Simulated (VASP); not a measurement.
# MgO2 (P-1) in VASP: notebook

The runs below take MgO2 through single point, with PBEsol.

All numbers are computed with VASP 6.6.1; they aren't measurements. Logs are shortened: lines on timing, memory, paths and dates and some standing lists are left out, and cuts for length are marked.

**1. The cell of the first run**

The typed cell holds 6 atoms: a = 3.168 Å, b = 3.911 Å, c = 5.033 Å, α = 105.50°, β = 90.00°, γ = 90.00°.

**2. Single point, PBEsol (atoms displaced along several vibrational modes)**

Input file INCAR:

```
ALGO = Normal ; EDIFF = 1E-6
ENCUT = 600 ; GGA = PS
GGA_COMPAT = F ; ISIF = 2
ISMEAR = 0 ; LASPH = T
LCHARG = F ; LREAL = F
LWAVE = F ; NBANDS = 23
NELM = 120 ; PREC = Accurate
SIGMA = 0.05
```

Input file KPOINTS:

```
k-points
0
Gamma
  8 8 6
```

Input file POSCAR:

```
MgO2
1.0
   -1.5839843869      2.7435414365      0.0000000000
    1.5839843869      0.9145138122      3.4568788297
    3.1679687738      1.8290276243     -3.4568788297
Mg O
2 4
Direct
   -0.0464651045     -0.0608380103      0.0168110285
    0.5464651045      0.5608380103      0.4831889715
    0.0443796101      0.9018168222      0.5793584355
    0.4556203899      0.3149193282      0.0622734893
    0.0443796101      0.1850806718      0.4377265107
    0.4556203899      0.5981831778      0.9206415645
```

Potentials or basis: VASP PAW PBE potentials, release 64 (Mg, O).

The run is started by

```
> cat potpaw_PBE.64/Mg/POTCAR potpaw_PBE.64/O/POTCAR > POTCAR
> mpirun -np 1 vasp_std > vasp.out
```

OUTCAR:

```text
EDIFF = 1E-6
   ENCUT = 600
   GGA = PS
   ISIF = 2
   ISMEAR = 0
   LASPH = T
   LREAL = F
   NELM = 120
   PREC = Accurate

 ion  position               nearest neighbor table
   1  0.954  0.939  0.017-   6 2.04   6 2.05   5 2.10   4 2.13   4 2.14   3 2.19   2 2.99   2 3.17
                             2 3.29   2 3.35   2 3.45   2 3.62
   2  0.546  0.561  0.483-   3 2.04   3 2.05   4 2.10   5 2.13   5 2.14   6 2.19   1 2.99   1 3.17
                             1 3.29   1 3.35   1 3.45   1 3.62
   3  0.044  0.902  0.579-   5 1.47   2 2.04   2 2.05   1 2.19
   4  0.456  0.315  0.062-   6 1.47   2 2.10   1 2.13   1 2.14
   5  0.044  0.185  0.438-   3 1.47   1 2.10   2 2.13   2 2.14
   6  0.456  0.598  0.921-   4 1.47   1 2.04   1 2.05   2 2.19

  LATTYP: Found a simple monoclinic cell.
 ALAT       =     3.9109274212
 B/A-ratio  =     0.8100300600
 C/A-ratio  =     1.2869144098
 COS(beta)  =    -0.2671904978

  Lattice vectors:

 A1 = (   1.5839843869,   0.9145138122,   3.4568788297)
 A2 = (   1.5839843869,  -2.7435414365,   0.0000000000)
 A3 = (   3.1679687738,   1.8290276243,  -3.4568788297)

Analysis of symmetry for initial positions (statically):
=====================================================================
 Subroutine PRICEL returns:
 Original cell was already a primitive cell.

 Routine SETGRP: Setting up the symmetry group for a
 simple monoclinic supercell.

 Subroutine GETGRP returns: Found  2 space group operations
 (whereof  1 operations were pure point group operations)
 out of a pool of  4 trial point group operations.

The static configuration has the point symmetry C_1 .
 The point group associated with its full space group is S_2 .

Analysis of symmetry for dynamics (positions and initial velocities):
=====================================================================
 Subroutine PRICEL returns:
 Original cell was already a primitive cell.

 Routine SETGRP: Setting up the symmetry group for a
 simple monoclinic supercell.

 Subroutine GETGRP returns: Found  2 space group operations
 (whereof  1 operations were pure point group operations)
 out of a pool of  4 trial point group operations.

The dynamic configuration has the point symmetry C_1 .
 The point group associated with its full space group is S_2 .

 Subroutine INISYM returns: Found  2 space group operations
 (whereof  1 operations are pure point group operations),
 and found     1 'primitive' translations

----------------------------------------------------------------------------------------

                                     Primitive cell

  volume of cell :      60.0906

  direct lattice vectors                    reciprocal lattice vectors
    -1.583984387  2.743541437  0.000000000    -0.157829839  0.273369299 -0.000000000
     1.583984387  0.914513812  3.456878830     0.157829839  0.091123100  0.192852194
     3.167968774  1.829027624 -3.456878830     0.157829839  0.091123100 -0.096426097

  length of vectors
     3.167968774  3.910927421  5.033028854     0.315659677  0.265340623  0.206183582

  position of ions in fractional coordinates (direct lattice)
     0.953534895  0.939161990  0.016811029
     0.546465105  0.560838010  0.483188971
     0.044379610  0.901816822  0.579358435
     0.455620390  0.314919328  0.062273489
     0.044379610  0.185080672  0.437726511
     0.455620390  0.598183178  0.920641565

  ion indices of the primitive-cell ions
   primitive index   ion index
                 1           1
                 2           2
                 3           3
                 4           4
                 5           5
                 6           6

----------------------------------------------------------------------------------------

 KPOINTS: k-points

Automatic generation of k-mesh.
 Grid dimensions read from file:
 generate k-points for:    8    8    6

 Generating k-lattice:

  Cartesian coordinates                     Fractional coordinates (reciprocal lattice)
    -0.019728730  0.034171162 -0.000000000     0.125000000 -0.000000000 -0.000000000
     0.019728730  0.011390387  0.024106524     0.000000000  0.125000000  0.000000000
     0.026304973  0.015187183 -0.016071016     0.000000000  0.000000000  0.166666667

  Length of vectors
     0.039457460  0.033167578  0.034363930

  Shift w.r.t. Gamma in fractional coordinates (k-lattice)
     0.000000000  0.000000000  0.000000000

 Subroutine IBZKPT returns following result:
 ===========================================

 Found    196 irreducible k-points:

 Following reciprocal coordinates:
            Coordinates               Weight
  0.000000  0.000000  0.000000      1.000000
  0.125000 -0.000000  0.000000      2.000000
  0.250000 -0.000000  0.000000      2.000000
  0.375000  0.000000  0.000000      2.000000
  0.500000 -0.000000  0.000000      1.000000
 -0.000000  0.125000  0.000000      2.000000
[... 16 lines left out ...]
  0.125000  0.375000 -0.000000      2.000000
  0.125000 -0.375000  0.000000      2.000000
 [... further k-points ...]
   k-points           NKPTS =    196   k-points in BZ     NKDIM =    196   number of bands    NBANDS=     23
   number of dos      NEDOS =    301   number of ions     NIONS =      6
   total plane-waves  NPLWV =  35840
   dimension x,y,z NGX =    28 NGY =   32 NGZ =   40
   dimension x,y,z NGXF=    56 NGYF=   64 NGZF=   80
   ions per type =               2   4
   NGX,Y,Z   is equivalent  to a cutoff of  14.69, 13.60, 13.21 a.u.
   NGXF,Y,Z  is equivalent  to a cutoff of  29.39, 27.21, 26.42 a.u.
 SYSTEM =  unknown system
   PREC   = accura    normal or accurate (medium, high low for compatibility)
   ISTART =      0    job   : 0-new  1-cont  2-samecut
   ICHARG =      2    charge: 1-file 2-atom 10-const
   ISPIN  =      1    spin polarized calculation?
   LNONCOLLINEAR =      F non collinear calculations
   LSORBIT =      F    spin-orbit coupling
   LASPH  =      T    aspherical Exc in radial PAW
   ENCUT  =  600.0 eV  44.10 Ry    6.64 a.u.   6.33  7.81 10.05*2*pi/ulx,y,z
   NELM   =    120;   NELMIN=  2; NELMDL= -5     # of ELM steps
   EDIFF  = 0.1E-05   stopping-criterion for ELM
   LREAL  =      F    real-space projection
   EDIFFG = 0.1E-04   stopping-criterion for IOM
   NSW    =      0    number of steps for IOM
   IBRION =     -1    ionic relax: 0-MD 1-quasi-New 2-CG
   NFREE  =      0    steps in history (QN), initial steepest desc. (CG)
   ISIF   =      2    stress and relaxation
   ISYM   =      2    0-nonsym 1-usesym 2-fastsym
   POTIM  = 0.5000    time-step for ionic-motion
   TEBEG  =    0.0;   TEEND  =   0.0 temperature during run
   PSTRESS=    0.0 pullay stress
   NELECT =      28.0000    total number of electrons
   NUPDOWN=      -1.0000    fix difference up-down
   EMIN   =  10.00;   EMAX   =-10.00  energy-range for DOS
   EFERMI =   0.00;   METHOD = LEGACY
   ISMEAR =     0;   SIGMA  =   0.05  broadening in eV -4-tet -1-fermi 0-gaus
   EFERMI_NEDOS =   21; number of points for ismear=-14 and -15
   IALGO  =     38    algorithm
   IMIX   =      4    mixing-type and parameters
     AMIX     =   0.40;   BMIX     =  1.00
     AMIX_MAG =   1.60;   BMIX_MAG =  1.00
  volume/ion in A,a.u.               =      10.02        67.59
  Fermi-wavevector in a.u.,A,eV,Ry     =   1.269186  2.398414 21.916720  1.610833
  Thomas-Fermi vector in A             =   2.402241
   LORBIT       =      0    0 simple, 1 ext, 2 COOP (PROOUT), +10 PAW based schemes
   GGA     = PS    functional components
   LHFCALC =     F    Hartree Fock is set to
   AEXX    =    0.0000 exact exchange contribution
   IVDW    =     0    specifies the selected vdW correction
   LEPSILON=     F    determine dielectric tensor
   LRPA    =     F    only Hartree local field effects (RPA)
 non-spin polarized calculation
 Gauss-broadening in eV      SIGMA  =   0.05
  energy-cutoff  :      600.00
  volume of cell :       60.09
 maximum number of plane-waves:      2033
 NGX is ok and might be reduce to    28
   NGX = 13   NGY = 15   NGZ = 21

 number of electron      28.0000009 magnetization

 Free energy of the ion-electron system (eV)
  ---------------------------------------------------
  ext. energy  EPLUGINS =         0.00000000
  ---------------------------------------------------
  free energy    TOTEN  =       -33.83887571 eV

  energy without entropy =      -33.83887571  energy(sigma->0) =      -33.83887571

 E-fermi :   3.4739     XC(G=0): -10.6470

 val. band max:        3.1778386074   @ k =   0.0000   0.5000   0.5000
 cond. band min:       5.4648692130   @ k =   0.0000   0.5000   0.5000
 fundamental gap:      2.2870306056
 Fermi energy:         3.4739384226

 k-point     1 :       0.0000    0.0000    0.0000
  band No.  band energies     occupation
      1     -18.6477      2.00000
      2     -17.9512      2.00000
      3     -12.1444      2.00000
      4     -11.3902      2.00000
      5      -4.9353      2.00000
      6      -3.2007      2.00000
[... 15 lines left out ...]
     22      15.4951      0.00000
     23      16.8509      0.00000

 k-point     2 :       0.1250   -0.0000    0.0000
  band No.  band energies     occupation
      1     -18.5982      2.00000
      2     -17.9454      2.00000
      3     -12.1037      2.00000
      4     -11.3956      2.00000
      5      -4.8836      2.00000
      6      -3.2318      2.00000
[... 15 lines left out ...]
     22      15.7357      0.00000
     23      16.6393      0.00000

 k-point     3 :       0.2500   -0.0000    0.0000
  band No.  band energies     occupation
      1     -18.4675      2.00000
      2     -17.9406      2.00000
      3     -11.9951      2.00000
      4     -11.4183      2.00000
      5      -4.7429      2.00000
      6      -3.4155      2.00000
[... 15 lines left out ...]
     22      16.2258      0.00000
     23      16.4051      0.00000

 k-point     4 :       0.3750    0.0000    0.0000
  band No.  band energies     occupation
      1     -18.3082      2.00000
      2     -17.9616      2.00000
      3     -11.8602      2.00000
      4     -11.4661      2.00000
      5      -4.5408      2.00000
      6      -3.8218      2.00000
[... 15 lines left out ...]
     22      16.4200      0.00000
     23      16.9607      0.00000

 k-point     5 :       0.5000   -0.0000    0.0000
  band No.  band energies     occupation
      1     -18.2199      2.00000
      2     -17.9917      2.00000
      3     -11.7856      2.00000
      4     -11.5043      2.00000
      5      -4.3388      2.00000
      6      -4.1417      2.00000
[... 15 lines left out ...]
     22      16.4621      0.00000
     23      16.6869      0.00000

 k-point     6 :      -0.0000    0.1250    0.0000
  band No.  band energies     occupation
      1     -18.6026      2.00000
      2     -17.9481      2.00000
      3     -12.2138      2.00000
      4     -11.5321      2.00000
      5      -4.7157      2.00000
      6      -3.3550      2.00000
[... 15 lines left out ...]
     22      15.9089      0.00000
     23      17.0432      0.00000

 k-point     7 :       0.1250    0.1250    0.0000
  band No.  band energies     occupation
      1     -18.5543      2.00000
      2     -17.9428      2.00000
      3     -12.1715      2.00000
      4     -11.5319      2.00000
      5      -4.6706      2.00000
      6      -3.3470      2.00000
[... 353 lines left out ...]
     22      15.5741      0.00000
     23      16.3861      0.00000

 k-point    21 :       0.5000    0.2500    0.0000
  band No.  band energies     occupation
      1     -18.1291      2.00000
      2     -17.9534      2.00000
      3     -12.0048      2.00000
      4     -11.8142      2.00000
      5      -3.8710      2.00000
      6      -3.8447      2.00000
[... 15 lines left out ...]
     22      15.9555      0.00000
     23      16.5113      0.00000

 k-point    22 :      -0.0000    0.3750   -0.0000
  band No.  band energies     occupation
      1     -18.3248      2.00000
      2     -17.9840      2.00000
      3     -12.4821      2.00000
      4     -12.2161      2.00000
      5      -3.4897      2.00000
      6      -3.1558      2.00000
[... 15 lines left out ...]
     22      15.3899      0.00000
     23      17.1197      0.00000

 k-point    23 :       0.1250    0.3750   -0.0000
  band No.  band energies     occupation
      1     -18.2893      2.00000
      2     -17.9737      2.00000
      3     -12.4363      2.00000
      4     -12.1887      2.00000
      5      -3.4823      2.00000
      6      -3.1442      2.00000
[... 15 lines left out ...]
     22      14.3723      0.00000
     23      17.1174      0.00000

 k-point    24 :       0.1250   -0.3750    0.0000
  band No.  band energies     occupation
      1     -18.2929      2.00000
      2     -17.9698      2.00000
      3     -12.4384      2.00000
      4     -12.1863      2.00000
      5      -3.4978      2.00000
      6      -3.1385      2.00000
[... 15 lines left out ...]
     22      15.0148      0.00000
     23      16.7931      0.00000

 [... further k-points ...]
[... 5 lines left out ...]
  --------------------------------------------------------------------------------------
  -------------------------------------------------------------------------------------
  Total       -1.1529278     -0.5186253      0.9873865     -0.1468101     -0.2097809     -0.6576172
  in kB      -30.7401610    -13.8279475     26.3263834     -3.9143539     -5.5933242    -17.5338467
  external PRESSURE =      -6.0805750 kB  Pullay stress =       0.0000000 kB

 VOLUME and BASIS-vectors are now :
 -----------------------------------------------------------------------------
  energy-cutoff  :      600.00
  volume of cell :       60.09
      direct lattice vectors                 reciprocal lattice vectors
    -1.583984387  2.743541437  0.000000000    -0.157829839  0.273369299 -0.000000000
     1.583984387  0.914513812  3.456878830     0.157829839  0.091123100  0.192852194
     3.167968774  1.829027624 -3.456878830     0.157829839  0.091123100 -0.096426097

 POSITION                                       TOTAL-FORCE (eV/Angst)
 -----------------------------------------------------------------------------------
      0.03049      3.50569      3.18846         0.016100      0.558234      1.112262
      1.55349      2.89591      0.26842        -0.016100     -0.558234     -1.112262
      3.19356      2.00614      1.11470        -0.138160     -0.432776     -0.723572
     -0.02559      1.65191      0.87337         0.228540      0.504460     -0.148062
      1.60957      1.09163     -0.87337        -0.228540     -0.504460      0.148062
      3.14238      3.48094     -1.11470         0.138160      0.432776      0.723572
 -----------------------------------------------------------------------------------
    total drift:                                0.000000      0.000000     -0.000000

  FREE ENERGIE OF THE ION-ELECTRON SYSTEM (eV)
  ---------------------------------------------------
  free  energy   TOTEN  =       -33.8388757140 eV

  energy  without entropy=      -33.8388757140  energy(sigma->0) =      -33.83887571
```

Run time: 5.8 min. Hardware: 1 thread of Oxide Virtual Turin-like, shared host; peak memory 0.35 GiB.

What came out:

| Property | Result |
| --- | --- |
| Free energy | -33.8389 eV |
| Pressure | -0.6 GPa |
| Largest force | 1.245 eV/Å |
| Band gap on the k mesh | 2.29 eV |

Forces on the atoms (eV/Å):
```
Mg   0.016  0.558  1.112
Mg  -0.016 -0.558 -1.112
O   -0.138 -0.433 -0.724
O    0.229  0.504 -0.148
O   -0.229 -0.504  0.148
O    0.138  0.433  0.724
```

Levels at points of the mesh, in eV from the valence-band top:
| k point | band 12 | band 13 | band 14 | band 15 | band 16 | band 17 |
| --- | --- | --- | --- | --- | --- | --- |
| (0.00, 0.00, 0.00) | -0.96 | -0.80 | -0.28 | 3.56 | 3.93 | 4.96 |
| (0.50, 0.00, 0.00) | -1.78 | -1.21 | -0.93 | 4.27 | 4.56 | 7.49 |
| (0.00, 0.50, 0.00) | -0.89 | -0.65 | -0.60 | 3.18 | 3.69 | 5.85 |
| (0.50, 0.50, 0.00) | -2.38 | -0.21 | -0.11 | 3.54 | 3.60 | 6.52 |
| (0.00, 0.00, 0.50) | -1.30 | -0.75 | -0.33 | 3.95 | 4.19 | 6.02 |
| (0.50, 0.00, 0.50) | -1.43 | -1.31 | -1.18 | 4.24 | 4.35 | 7.14 |
| (0.00, 0.50, 0.50) | -1.30 | -0.19 | 0.00 | 2.29 | 3.91 | 4.61 |
| (0.50, 0.50, 0.50) | -1.97 | -0.86 | -0.45 | 3.47 | 3.97 | 7.34 |

Caveat: the cell differs from its parent crystal (atoms displaced along several vibrational modes); the stress differs along the axes, from -3 to 3 GPa; the PAW data sets were made with another functional, which shifts forces and pressure a little. A k mesh can miss the band edges.

**3. Single point, PBEsol (atoms displaced along several vibrational modes)**

Input file INCAR:

```
ALGO = Normal
EDIFF = 1E-6
ENCUT = 600
GGA = PS
GGA_COMPAT = F
ISIF = 2
ISMEAR = 0
LASPH = T
LCHARG = F
LREAL = F
LWAVE = F
NBANDS = 23
NELM = 120
PREC = Accurate
SIGMA = 0.05
```

KPOINTS is that of step 2.

Input file POSCAR:

```
MgO2
1.0
   -1.5839843869      2.7435414365      0.0000000000
    1.5839843869      0.9145138122      3.4568788297
    3.1679687738      1.8290276243     -3.4568788297
Mg O
2 4
Direct
   -0.0348488283     -0.0486704083      0.0134488228
    0.5348488283      0.5486704083      0.4865511772
    0.0332847075      0.8931270728      0.5776499408
    0.4667152925      0.3236090776      0.0639819840
    0.0332847075      0.1763909224      0.4360180160
    0.4667152925      0.6068729272      0.9223500592
```

Potentials or basis: VASP PAW PBE potentials, release 64 (Mg, O).

The run is started by

```
> cat potpaw_PBE.64/Mg/POTCAR potpaw_PBE.64/O/POTCAR > POTCAR
> mpirun -np 1 vasp_std > vasp.out
```

It took 6.3 min on 1 thread of Oxide Virtual Turin-like, shared host; peak memory 0.35 GiB.

Results (log left out):

| Quantity | Value |
| --- | --- |
| Free energy | -34.0756 eV |
| Pressure | -0.6 GPa |
| Largest force | 0.981 eV/Å |
| Band gap on the k mesh | 2.36 eV |

Forces in eV/Å, atoms in the order of the input:
```
Mg   0.007  0.410  0.891
Mg  -0.007 -0.410 -0.891
O   -0.107 -0.322 -0.605
O    0.168  0.363 -0.124
O   -0.168 -0.363  0.124
O    0.107  0.322  0.605
```

Stress tensor (GPa, compression positive):
```
-2.43 -0.35 -1.00
-0.35 -1.10 -0.33
-1.00 -0.33  1.88
```

Levels at points of the mesh, in eV from the valence-band top:
| k point | band 10 | band 11 | band 12 | band 13 | band 14 | band 15 | band 16 | band 17 | band 18 | band 19 |
| --- | --- | --- | --- | --- | --- | --- | --- | --- | --- | --- |
| (0.00, 0.00, 0.00) | -3.55 | -2.21 | -0.91 | -0.82 | -0.23 | 3.62 | 4.17 | 4.99 | 7.62 | 10.39 |
| (0.50, 0.00, 0.00) | -4.40 | -1.88 | -1.71 | -1.25 | -1.03 | 4.36 | 4.60 | 7.93 | 8.67 | 9.83 |
| (0.00, 0.50, 0.00) | -3.98 | -1.10 | -0.83 | -0.63 | -0.62 | 3.27 | 3.68 | 6.19 | 7.50 | 10.01 |
| (0.50, 0.50, 0.00) | -4.62 | -2.33 | -2.33 | -0.18 | -0.12 | 3.60 | 3.64 | 6.93 | 7.46 | 10.93 |
| (0.00, 0.00, 0.50) | -4.12 | -1.93 | -1.36 | -0.68 | -0.32 | 4.04 | 4.26 | 6.28 | 7.10 | 10.59 |
| (0.50, 0.00, 0.50) | -3.90 | -1.41 | -1.37 | -1.26 | -1.20 | 4.29 | 4.35 | 7.60 | 8.19 | 10.07 |
| (0.00, 0.50, 0.50) | -3.96 | -1.33 | -1.26 | -0.11 | 0.00 | 2.36 | 4.10 | 4.67 | 8.33 | 9.39 |
| (0.50, 0.50, 0.50) | -4.78 | -2.32 | -1.99 | -0.79 | -0.48 | 3.58 | 3.96 | 7.89 | 8.77 | 10.01 |

Caveat: the cell differs from its parent crystal (atoms displaced along several vibrational modes); the PAW data sets were made with another functional, which shifts forces and pressure a little.

(Continued in part 2 of 2.)
